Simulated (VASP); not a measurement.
# SnS2 in VASP: a series of runs

Runs on SnS2. Level: PBE+D3(BJ). Tasks: single point.

Everything below comes from runs of VASP 6.6.1. Logs are shortened: lines on timing, memory, paths and dates and some standing lists are left out, and cuts for length are marked.

### 1 The cell of the first run

The cell holds a slab with vacuum, 3 atoms: a = 3.665 Å, b = 3.665 Å, c = 31.916 Å, α = 90.00°, β = 90.00°, γ = 120.00°.

### 2 Single point, PBE+D3(BJ)

File INCAR:

```
SYSTEM = SnS2
  PREC = Accurate
  ENCUT = 400
  EDIFF = 1E-6
  ISMEAR = 0
  SIGMA = 0.02
  LREAL = .False.
  LASPH = .True.
  NELM = 120
  ALGO = Normal
  ISIF = 2
  LWAVE = .False.
  LCHARG = .False.
  LDIPOL = .True.
  IDIPOL = 3
  DIPOL = 0.5 0.5 0.500
  GGA = PE
  IVDW = 12
  NBANDS = 20
  GGA_COMPAT = .False.
  NELMDL = -8
```

File KPOINTS:

```
Automatic mesh
0
Gamma
  9 9 1
  0 0 0
```

File POSCAR:

```
SnS2
1.0
    3.6650000000      0.0000000000      0.0000000000
   -1.8325000000      3.1739831049      0.0000000000
    0.0000000000      0.0000000000     31.9155374534
S Sn
2 1
Direct
    0.0000000000      0.0000000000      0.4535166283
    0.6666666667      0.3333333333      0.5465120856
    0.3333333333      0.6666666667      0.5000147042
```

Potentials or basis: VASP PAW PBE potentials, release 64 (S, Sn_d).

Started as:

```bash
$ cat potpaw_PBE.64/S/POTCAR potpaw_PBE.64/Sn_d/POTCAR > POTCAR
$ mpirun -np 1 vasp_std > vasp.out
```

OUTCAR:

```text
SYSTEM = SnS2
   PREC = Accurate
   ENCUT = 400
   EDIFF = 1E-6
   ISMEAR = 0
   LREAL = .False.
   LASPH = .True.
   NELM = 120
   ISIF = 2
   GGA = PE
   IVDW = 12
   NELMDL = -8
 IVDW          = 12

 ion  position               nearest neighbor table
   1  0.000  0.000  0.454-   3 2.58   3 2.58   3 2.58
   2  0.667  0.333  0.547-   3 2.58   3 2.58   3 2.58
   3  0.333  0.667  0.500-   2 2.58   2 2.58   2 2.58   1 2.58   1 2.58   1 2.58

  LATTYP: Found a hexagonal cell.
 ALAT       =     3.6650000000
 C/A-ratio  =     8.7081957581

  Lattice vectors:

 A1 = (   3.6650000000,   0.0000000000,   0.0000000000)
 A2 = (  -1.8325000000,   3.1739831049,   0.0000000000)
 A3 = (   0.0000000000,   0.0000000000,  31.9155374534)

Analysis of symmetry for initial positions (statically):
=====================================================================
 Subroutine PRICEL returns:
 Original cell was already a primitive cell.

 Routine SETGRP: Setting up the symmetry group for a
 hexagonal supercell.

 Subroutine GETGRP returns: Found 12 space group operations
 (whereof  6 operations were pure point group operations)
 out of a pool of 24 trial point group operations.

The static configuration has the point symmetry C_3v.
 The point group associated with its full space group is D_3d.

Analysis of symmetry for dynamics (positions and initial velocities):
=====================================================================
 Subroutine PRICEL returns:
 Original cell was already a primitive cell.

 Routine SETGRP: Setting up the symmetry group for a
 hexagonal supercell.

 Subroutine GETGRP returns: Found 12 space group operations
 (whereof  6 operations were pure point group operations)
 out of a pool of 24 trial point group operations.

The dynamic configuration has the point symmetry C_3v.
 The point group associated with its full space group is D_3d.

 Subroutine INISYM returns: Found 12 space group operations
 (whereof  6 operations are pure point group operations),
 and found     1 'primitive' translations

----------------------------------------------------------------------------------------

                                     Primitive cell

  volume of cell :     371.2622

  direct lattice vectors                    reciprocal lattice vectors
     3.665000000  0.000000000  0.000000000     0.272851296  0.157530769  0.000000000
    -1.832500000  3.173983105  0.000000000     0.000000000  0.315061538  0.000000000
     0.000000000  0.000000000 31.915537453     0.000000000  0.000000000  0.031332701

  length of vectors
     3.665000000  3.665000000 31.915537453     0.315061538  0.315061538  0.031332701

  position of ions in fractional coordinates (direct lattice)
     0.000000000  0.000000000  0.453516628
     0.666666667  0.333333333  0.546512086
     0.333333333  0.666666667  0.500014704

  ion indices of the primitive-cell ions
   primitive index   ion index
                 1           1
                 2           2
                 3           3

----------------------------------------------------------------------------------------

 KPOINTS: Automatic mesh

Automatic generation of k-mesh.
 Grid dimensions read from file:
 generate k-points for:    9    9    1

 Generating k-lattice:

  Cartesian coordinates                     Fractional coordinates (reciprocal lattice)
     0.030316811  0.017503419  0.000000000     0.111111111  0.000000000  0.000000000
     0.000000000  0.035006838  0.000000000     0.000000000  0.111111111  0.000000000
     0.000000000  0.000000000  0.031332701     0.000000000  0.000000000  1.000000000

  Length of vectors
     0.035006838  0.035006838  0.031332701

  Shift w.r.t. Gamma in fractional coordinates (k-lattice)
     0.000000000  0.000000000  0.000000000

 Subroutine IBZKPT returns following result:
 ===========================================

 Found     12 irreducible k-points:

 Following reciprocal coordinates:
            Coordinates               Weight
  0.000000  0.000000  0.000000      1.000000
  0.111111  0.000000  0.000000      6.000000
  0.222222  0.000000  0.000000      6.000000
  0.333333  0.000000  0.000000      6.000000
  0.444444  0.000000  0.000000      6.000000
  0.111111  0.111111  0.000000      6.000000
  0.222222  0.111111  0.000000     12.000000
  0.333333  0.111111  0.000000     12.000000
  0.444444  0.111111  0.000000      6.000000
  0.222222  0.222222  0.000000      6.000000
  0.333333  0.222222  0.000000     12.000000
  0.333333  0.333333  0.000000      2.000000
   k-points           NKPTS =     12   k-points in BZ     NKDIM =     12   number of bands    NBANDS=     20
   number of dos      NEDOS =    301   number of ions     NIONS =      3
   total plane-waves  NPLWV = 120960
   dimension x,y,z NGX =    24 NGY =   24 NGZ =  210
   dimension x,y,z NGXF=    48 NGYF=   48 NGZF=  420
   ions per type =               2   1
   NGX,Y,Z   is equivalent  to a cutoff of  10.89, 10.89, 10.94 a.u.
   NGXF,Y,Z  is equivalent  to a cutoff of  21.77, 21.77, 21.88 a.u.
 SYSTEM =  SnS2
   PREC   = accura    normal or accurate (medium, high low for compatibility)
   ISTART =      0    job   : 0-new  1-cont  2-samecut
   ICHARG =      2    charge: 1-file 2-atom 10-const
   ISPIN  =      1    spin polarized calculation?
   LNONCOLLINEAR =      F non collinear calculations
   LSORBIT =      F    spin-orbit coupling
   LASPH  =      T    aspherical Exc in radial PAW
   ENCUT  =  400.0 eV  29.40 Ry    5.42 a.u.   5.98  5.98 52.05*2*pi/ulx,y,z
   NELM   =    120;   NELMIN=  2; NELMDL= -8     # of ELM steps
   EDIFF  = 0.1E-05   stopping-criterion for ELM
   LREAL  =      F    real-space projection
   EDIFFG = 0.1E-04   stopping-criterion for IOM
   NSW    =      0    number of steps for IOM
   IBRION =     -1    ionic relax: 0-MD 1-quasi-New 2-CG
   NFREE  =      0    steps in history (QN), initial steepest desc. (CG)
   ISIF   =      2    stress and relaxation
   ISYM   =      2    0-nonsym 1-usesym 2-fastsym
   POTIM  = 0.5000    time-step for ionic-motion
   TEBEG  =    0.0;   TEEND  =   0.0 temperature during run
   PSTRESS=    0.0 pullay stress
   NELECT =      26.0000    total number of electrons
   NUPDOWN=      -1.0000    fix difference up-down
   EMIN   =  10.00;   EMAX   =-10.00  energy-range for DOS
   EFERMI =   0.00;   METHOD = LEGACY
   ISMEAR =     0;   SIGMA  =   0.02  broadening in eV -4-tet -1-fermi 0-gaus
   EFERMI_NEDOS =   21; number of points for ismear=-14 and -15
   IALGO  =     38    algorithm
   IMIX   =      4    mixing-type and parameters
     AMIX     =   0.40;   BMIX     =  1.00
     AMIX_MAG =   1.60;   BMIX_MAG =  1.00
  volume/ion in A,a.u.               =     123.75       835.13
  Fermi-wavevector in a.u.,A,eV,Ry     =   0.674796  1.275179  6.195404  0.455349
  Thomas-Fermi vector in A             =   1.751621
   LORBIT       =      0    0 simple, 1 ext, 2 COOP (PROOUT), +10 PAW based schemes
   GGA     = PE    functional components
   LHFCALC =     F    Hartree Fock is set to
   AEXX    =    0.0000 exact exchange contribution
   IVDW    =    12    specifies the selected vdW correction
   LEPSILON=     F    determine dielectric tensor
   LRPA    =     F    only Hartree local field effects (RPA)
 non-spin polarized calculation
 Gauss-broadening in eV      SIGMA  =   0.02
  energy-cutoff  :      400.00
  volume of cell :      371.26
 maximum number of plane-waves:      6816
 NGX is ok and might be reduce to    24
   NGX = 11   NGY = 11   NGZ =105

 dipolmoment           0.000000      0.000000     -0.000000 electrons x Angstroem

 number of electron      26.0000006 magnetization

 dipolmoment           0.000000      0.000000      0.000150 electrons x Angstroem

 Free energy of the ion-electron system (eV)
  ---------------------------------------------------
  ext. energy  EPLUGINS =         0.00000000
  ---------------------------------------------------
  free energy    TOTEN  =       -13.20682290 eV

  energy without entropy =      -13.20682290  energy(sigma->0) =      -13.20682290

 E-fermi :  -4.5472     XC(G=0):  -2.0983

 val. band max:       -4.6901914965   @ k =   0.1111   0.0000   0.0000
 cond. band min:      -3.0557998602   @ k =   0.4444   0.0000   0.0000
 fundamental gap:      1.6343916363
 Fermi energy:        -4.5471790638

 k-point     1 :       0.0000    0.0000    0.0000
  band No.  band energies     occupation
      1     -25.4577      2.00000
      2     -25.4577      2.00000
      3     -25.4162      2.00000
      4     -25.3914      2.00000
      5     -25.3914      2.00000
      6     -18.0906      2.00000
[... 12 lines left out ...]
     19       1.6920      0.00000
     20       2.1270      0.00000

 k-point     2 :       0.1111    0.0000    0.0000
  band No.  band energies     occupation
      1     -25.4646      2.00000
      2     -25.4505      2.00000
      3     -25.4109      2.00000
      4     -25.3962      2.00000
      5     -25.3911      2.00000
      6     -17.9558      2.00000
[... 12 lines left out ...]
     19       1.9949      0.00000
     20       2.3278      0.00000

 k-point     3 :       0.2222    0.0000    0.0000
  band No.  band energies     occupation
      1     -25.4851      2.00000
      2     -25.4356      2.00000
      3     -25.4101      2.00000
      4     -25.3930      2.00000
      5     -25.3871      2.00000
      6     -17.5654      2.00000
[... 12 lines left out ...]
     19       2.6447      0.00000
     20       2.8667      0.00000

 k-point     4 :       0.3333    0.0000    0.0000
  band No.  band energies     occupation
      1     -25.5107      2.00000
      2     -25.4266      2.00000
      3     -25.4209      2.00000
      4     -25.3752      2.00000
      5     -25.3743      2.00000
      6     -16.9798      2.00000
[... 12 lines left out ...]
     19       3.0946      0.00000
     20       3.5420      0.00000

 k-point     5 :       0.4444    0.0000    0.0000
  band No.  band energies     occupation
      1     -25.5281      2.00000
      2     -25.4275      2.00000
      3     -25.4249      2.00000
      4     -25.3633      2.00000
      5     -25.3616      2.00000
      6     -16.3873      2.00000
[... 12 lines left out ...]
     19       4.2053      0.00000
     20       4.6688      0.00000

 k-point     6 :       0.1111    0.1111    0.0000
  band No.  band energies     occupation
      1     -25.4757      2.00000
      2     -25.4430      2.00000
      3     -25.4033      2.00000
      4     -25.4020      2.00000
      5     -25.3876      2.00000
      6     -17.6926      2.00000
[... 12 lines left out ...]
     19       2.4122      0.00000
     20       2.7097      0.00000

 k-point     7 :       0.2222    0.1111    0.0000
  band No.  band energies     occupation
      1     -25.4952      2.00000
      2     -25.4355      2.00000
      3     -25.4126      2.00000
      4     -25.3921      2.00000
      5     -25.3736      2.00000
      6     -17.1995      2.00000
[... 12 lines left out ...]
     19       3.0157      0.00000
     20       3.2076      0.00000

 k-point     8 :       0.3333    0.1111    0.0000
  band No.  band energies     occupation
      1     -25.5143      2.00000
      2     -25.4328      2.00000
      3     -25.4203      2.00000
      4     -25.3769      2.00000
      5     -25.3622      2.00000
      6     -16.5831      2.00000
[... 12 lines left out ...]
     19       3.7511      0.00000
     20       4.2062      0.00000

 k-point     9 :       0.4444    0.1111    0.0000
  band No.  band energies     occupation
      1     -25.5221      2.00000
      2     -25.4326      2.00000
      3     -25.4234      2.00000
      4     -25.3647      2.00000
      5     -25.3626      2.00000
      6     -16.1899      2.00000
[... 12 lines left out ...]
     19       4.8635      0.00000
     20       4.9711      0.00000

 k-point    10 :       0.2222    0.2222    0.0000
  band No.  band energies     occupation
      1     -25.4998      2.00000
      2     -25.4437      2.00000
      3     -25.4103      2.00000
      4     -25.3911      2.00000
      5     -25.3621      2.00000
      6     -16.6595      2.00000
[... 12 lines left out ...]
     19       3.3446      0.00000
     20       3.8935      0.00000

 k-point    11 :       0.3333    0.2222    0.0000
  band No.  band energies     occupation
      1     -25.5011      2.00000
      2     -25.4517      2.00000
      3     -25.4092      2.00000
      4     -25.3808      2.00000
      5     -25.3631      2.00000
      6     -16.1194      2.00000
[... 12 lines left out ...]
     19       4.4375      0.00000
     20       4.7483      0.00000

 k-point    12 :       0.3333    0.3333    0.0000
  band No.  band energies     occupation
      1     -25.4773      2.00000
      2     -25.4773      2.00000
      3     -25.3920      2.00000
      4     -25.3920      2.00000
      5     -25.3674      2.00000
      6     -15.7654      2.00000
[... 12 lines left out ...]
     19       4.5699      0.00000
     20       4.5708      0.00000

------------------------ aborting loop because EDIFF is reached ----------------------------------------

 vacuum level on the upper side and lower side of the slab       (xc-potential included)        -0.005        -0.007

 Edisp (eV)   -0.69563

 E8    (eV) :    -0.3051

  FORCE on cell =-STRESS in cart. coord.  units (eV):
  Direction    XX          YY          ZZ          XY          YZ          ZX
  --------------------------------------------------------------------------------------
  -------------------------------------------------------------------------------------
  Total      -0.06603    -0.06603    -0.04550    -0.00000     0.00000     0.00000
  in kB      -0.28497    -0.28497    -0.19637    -0.00000     0.00000     0.00000
  external pressure =       -0.26 kB  Pullay stress =        0.00 kB

 VOLUME and BASIS-vectors are now :
 -----------------------------------------------------------------------------
  energy-cutoff  :      400.00
  volume of cell :      371.26
      direct lattice vectors                 reciprocal lattice vectors
     3.665000000  0.000000000  0.000000000     0.272851296  0.157530769  0.000000000
    -1.832500000  3.173983105  0.000000000     0.000000000  0.315061538  0.000000000
     0.000000000  0.000000000 31.915537453     0.000000000  0.000000000  0.031332701

 POSITION                                       TOTAL-FORCE (eV/Angst)
 -----------------------------------------------------------------------------------
      0.00000      0.00000     14.47423        -0.000000      0.000000      0.005862
      1.83250      1.05799     17.44223         0.000000      0.000000     -0.005862
     -0.00000      2.11599     15.95824         0.000000      0.000000      0.000000
 -----------------------------------------------------------------------------------
    total drift:                               -0.000000      0.000000      0.021320

  FREE ENERGIE OF THE ION-ELECTRON SYSTEM (eV)
  ---------------------------------------------------
  free  energy   TOTEN  =       -13.9024509116 eV

  energy  without entropy=      -13.9024509116  energy(sigma->0) =      -13.90245091

 vacuum level on the upper side and lower side of the slab         2.058         2.055
```

Wall time 68 s (1 thread of Intel Xeon 6975P-C (Granite Rapids), shared host); peak memory 0.36 GiB.

What came out:

```yaml
Free_energy: -13.9025 eV
Largest_force: 0.006 eV/Å
Band_gap_on_the_k_mesh: 1.63 eV, indirect (least direct gap 1.88 eV)
Dispersion_energy_per_atom: -0.232 eV
```

Forces on the atoms (eV/Å):
```
S    0.000  0.000  0.006
S    0.000  0.000 -0.006
Sn   0.000  0.000  0.000
```

Levels at points of the mesh, in eV from the valence-band top:
| k point | band 9 | band 10 | band 11 | band 12 | band 13 | band 14 | band 15 | band 16 | band 17 | band 18 |
| --- | --- | --- | --- | --- | --- | --- | --- | --- | --- | --- |
| (0.00, 0.00, 0.00) | -0.87 | -0.46 | -0.46 | -0.09 | -0.09 | 2.45 | 3.87 | 5.48 | 5.48 | 6.37 |

Caveat: spin-orbit coupling is left out, which moves the levels of the heavy elements.

### 3 Single point, PBE+D3(BJ)

File INCAR:

```
PREC     = Accurate       # precision mode
ENCUT    = 400            # plane-wave cutoff, eV
EDIFF    = 1E-6           # SCF threshold, eV
ISMEAR   = 0              # smearing method
SIGMA    = 0.02           # smearing width, eV
LREAL    = False          # projectors in reciprocal space
LASPH    = True           # aspherical terms in the spheres
NELM     = 120            # most SCF steps
ALGO     = Normal         # electronic algorithm
ISIF     = 2              # what is computed and relaxed
LWAVE    = False          # write WAVECAR
LCHARG   = False          # write CHGCAR
LDIPOL   = True         
IDIPOL   = 3            
DIPOL    = 0.5 0.5 0.500
GGA      = PE             # functional
IVDW     = 12             # dispersion correction
NBANDS   = 20             # bands
GGA_COMPAT= False        
NELMDL   = -8
```

File KPOINTS:

```
Automatic mesh
0
Gamma
  9 9 1
```

File POSCAR:

```
SnS2
1.0
    3.6650000000      0.0000000000      0.0000000000
   -1.8325000000      3.1739831049      0.0000000000
    0.0000000000      0.0000000000     31.9155374534
S Sn
2 1
Direct
    0.0000000000      0.0000000000      0.4510883440
    0.6666666667      0.3333333333      0.5489403700
    0.3333333333      0.6666666667      0.5000147224
```

Potentials or basis: VASP PAW PBE potentials, release 64 (S, Sn_d).

Started as:

```bash
$ cat potpaw_PBE.64/S/POTCAR potpaw_PBE.64/Sn_d/POTCAR > POTCAR
$ mpirun -np 1 vasp_std > vasp.out
```

OUTCAR:

```text
PREC = Accurate
   ENCUT = 400
   EDIFF = 1E-6
   ISMEAR = 0
   LREAL = False
   LASPH = True
   NELM = 120
   ISIF = 2
   GGA = PE
   IVDW = 12
   NELMDL = -8
 IVDW          = 12

 ion  position               nearest neighbor table
   1  0.000  0.000  0.451-   3 2.63   3 2.63   3 2.63
   2  0.667  0.333  0.549-   3 2.63   3 2.63   3 2.63
   3  0.333  0.667  0.500-   2 2.63   2 2.63   2 2.63   1 2.63   1 2.63   1 2.63

  LATTYP: Found a hexagonal cell.
 ALAT       =     3.6650000000
 C/A-ratio  =     8.7081957581

  Lattice vectors:

 A1 = (   3.6650000000,   0.0000000000,   0.0000000000)
[... 466 lines left out ...]
  --------------------------------------------------------------------------------------
  -------------------------------------------------------------------------------------
  Total      -0.94679    -0.94679    -2.51970     0.00000     0.00000     0.00000
  in kB      -4.08588    -4.08588   -10.87372     0.00000     0.00000     0.00000
  external pressure =       -6.35 kB  Pullay stress =        0.00 kB

 VOLUME and BASIS-vectors are now :
 -----------------------------------------------------------------------------
  energy-cutoff  :      400.00
  volume of cell :      371.26
      direct lattice vectors                 reciprocal lattice vectors
     3.665000000  0.000000000  0.000000000     0.272851296  0.157530769  0.000000000
    -1.832500000  3.173983105  0.000000000     0.000000000  0.315061538  0.000000000
     0.000000000  0.000000000 31.915537453     0.000000000  0.000000000  0.031332701

 POSITION                                       TOTAL-FORCE (eV/Angst)
 -----------------------------------------------------------------------------------
      0.00000      0.00000     14.39673        -0.000000      0.000000      0.797873
      1.83250      1.05799     17.51973        -0.000000      0.000000     -0.797873
     -0.00000      2.11599     15.95824         0.000000      0.000000     -0.000000
 -----------------------------------------------------------------------------------
    total drift:                               -0.000000      0.000000      0.021997

  FREE ENERGIE OF THE ION-ELECTRON SYSTEM (eV)
  ---------------------------------------------------
  free  energy   TOTEN  =       -13.8388562811 eV

  energy  without entropy=      -13.8388562811  energy(sigma->0) =      -13.83885628

 vacuum level on the upper side and lower side of the slab         2.053         2.051
```

It took 54 s on 1 thread of Intel Xeon 6975P-C (Granite Rapids), shared host; peak memory 0.36 GiB.

What came out:

* Free energy: -13.8389 eV
* Largest force: 0.798 eV/Å
* Band gap on the k mesh: 1.36 eV, indirect (least direct gap 1.67 eV)
* Dispersion energy per atom: -0.228 eV

Forces in eV/Å, atoms in the order of the input:
```
S    0.000  0.000  0.798
S    0.000  0.000 -0.798
Sn   0.000  0.000  0.000
```

Caveat: spin-orbit coupling is left out, which moves the levels of the heavy elements.

(Continued in part 2 of 2.)
